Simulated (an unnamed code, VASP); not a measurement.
One calculation of TiO2, two programs

```
Ti O
1.0
    -1.83085    1.83085    5.31423
     1.83085   -1.83085    5.31423
     1.83085    1.83085   -5.31423
Ti O
2 4
Direct
  0.00000 0.00000 0.00000
  0.75000 0.25000 0.50000
  0.22061 0.22061 0.00000
  0.97061 0.47061 0.50000
  0.52939 0.02939 0.50000
  0.77939 0.77939 0.00000
```

Alike in both runs: task single point; functional PBE; k mesh 8 × 8 × 8; occupations gaussian, width 0.05 eV; no spin polarisation; Hubbard terms Ti d U = 4.0 eV.

|  | VASP | unnamed code |
| --- | --- | --- |
| version | VASP 6.6.1 | unnamed code |
| potentials or method | VASP PAW PBE potentials, release 64 (Ti_sv, O) | scalar-relativistic, plane waves, PAW |
| plane-wave cutoff (eV) | 600 | 520 |
| valence electrons in the cell | 48 | 48 |

|  | VASP | unnamed code | unnamed code less VASP |
| --- | --- | --- | --- |
| gap on the k mesh at the Fermi level (eV) | 2.27 | 2.14 | -0.135 |
| least direct gap on the mesh (eV) | 2.89 | 2.83 | -0.058 |
| pressure (GPa) | 12.1 | 7.7 | -4.31 |
| traceless stress, the component that is largest in VASP (GPa) | -27.72 | -23.58 | +4.143 |
| rms of the force components (eV/Å) | 0.991 | 0.974 | -0.0173 |

The programs project onto different local orbitals, so the same U acts differently, and such runs can settle in different states. Atom by atom the forces differ by 0.017 eV/Å (rms over components).

Time and hardware:

|  | VASP | unnamed code |
| --- | --- | --- |
| wall time | not given | 19 s |
| run on | 1 core | 2 threads |
| processor | virtual AMD Turin | Intel Xeon at 2.5 GHz (Skylake/Cascade Lake) |
| launch command | `mpirun -np 1 vasp_std > vasp.out` | `dft run input.yaml --threads 2 --pin off --max-ram 4096MiB --backend cpu --events-out ev --progress --plain --runs-dir out` |

Each run was timed once on a shared host, so it is rough. A time includes anything else that the run computed. The unnamed code was a development build. These times show the scale of the cost.
